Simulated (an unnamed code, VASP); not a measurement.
Given: the input of a run of the unnamed code on Ni.

The input input:

```
crystal:
  lattice:
    - [-1.4019243406, 1.4019243406, 1.4019243406]
    - [1.4019243406, -1.4019243406, 1.4019243406]
    - [1.4019243406, 1.4019243406, -1.4019243406]
  atoms:
    - { symbol: Ni, position: [0.0, 0.0, 0.0], spin: 1.0 }
hamiltonian:
  xc: hse06
  pseudopotentials: { kind: paw }
magnetization:
  spin_polarized: true
kpoints:
  mp_grid: { grid: [8, 8, 8] }
scf:
  occupations: { method: fermi_dirac, width: 0.05 }
output:
  forces: true
  stress: true
  eigenvalues: true
```

**Question.** Set up the same calculation for VASP 6.6.1. Potentials there: VASP PAW PBE potentials, release 64 (Ni).

**Answer.** As run (the cutoff follows the program's own potentials):

File POSCAR:

```
Ni
1.0
   -1.4019243406      1.4019243406      1.4019243406
    1.4019243406     -1.4019243406      1.4019243406
    1.4019243406      1.4019243406     -1.4019243406
Ni
1
Direct
    0.0000000000      0.0000000000      0.0000000000
```

Contents of INCAR.step1:

```
SYSTEM = Ni
ALGO = Normal
EDIFF = 1E-5
ENCUT = 520
GGA = PE
ISIF = 2
ISMEAR = -1
ISPIN = 2
LASPH = .True.
LMAXMIX = 4
LORBIT = 11
LREAL = .False.
LWAVE = .True.
MAGMOM = 1
NBANDS = 15
NELM = 150
PREC = Accurate
SIGMA = 0.05
```

Contents of INCAR.step2:

```
SYSTEM = Ni
ALGO = Normal
EDIFF = 1E-6
ENCUT = 520
GGA = PE
HFSCREEN = 0.2079
ISIF = 2
ISMEAR = -1
ISPIN = 2
ISTART = 1
LASPH = .True.
LCHARG = .True.
LELF = .True.
LHFCALC = .True.
LMAXMIX = 4
LORBIT = 11
LREAL = .False.
LVHAR = .True.
LWAVE = .False.
MAGMOM = 1
NBANDS = 15
NELM = 150
PREC = Accurate
PRECFOCK = Normal
SIGMA = 0.05
```

Contents of KPOINTS:

```
k-points
0
Gamma
  8 8 8
  0 0 0
```

Potentials or basis: VASP PAW PBE potentials, release 64 (Ni).

The run is started by

```console
$ cat potpaw_PBE.64/Ni/POTCAR > POTCAR
$ cp INCAR.step1 INCAR
$ mpirun -np 1 vasp_std > vasp.out
$ cp INCAR.step2 INCAR
$ mpirun -np 1 vasp_std > vasp.out
```

Both were run:

|  | VASP | unnamed code | unnamed code less VASP |
| --- | --- | --- | --- |
| gap on the k mesh at the Fermi level (eV) | none | none | - |
| pressure (GPa) | -0.8 | -1.5 | -0.69 |
| net moment per atom (μB) | 0.78 | 0.78 | +0.002 |
| size of the moment on the site where the two differ most (μB) | 0.81 | 0.89 | +0.083 |

Site moments also hang on the region over which each program counts them. A gap of «none» marks a metal or a gap that the smearing closes. With one functional, cell and mesh, what is left measures potentials, basis and numerics. VASP's potentials hold 10 valence electrons a cell and the unnamed code's 18, so a difference there can come from the potentials and not from the codes.

The k mesh is coarse, so the values compare programs but aren't converged. Noted on the unnamed code's run: the magnetic or orbital state may not be the lowest.

Time and hardware:

|  | unnamed code | VASP |
| --- | --- | --- |
| wall time | 42 s | not given |
| run on | 2 threads | 1 core |
| processor | AMD EPYC 7R13 (Zen 3) | AMD EPYC 9R45 (Zen 5) |
| GPUs | 1 NVIDIA H100 GPU | none |
| launch command | not recorded | `mpirun -np 1 vasp_std > vasp.out` |

Each time is that of a single run on a shared host, so it is rough. A time includes anything else that the run computed. The unnamed code was a development build.
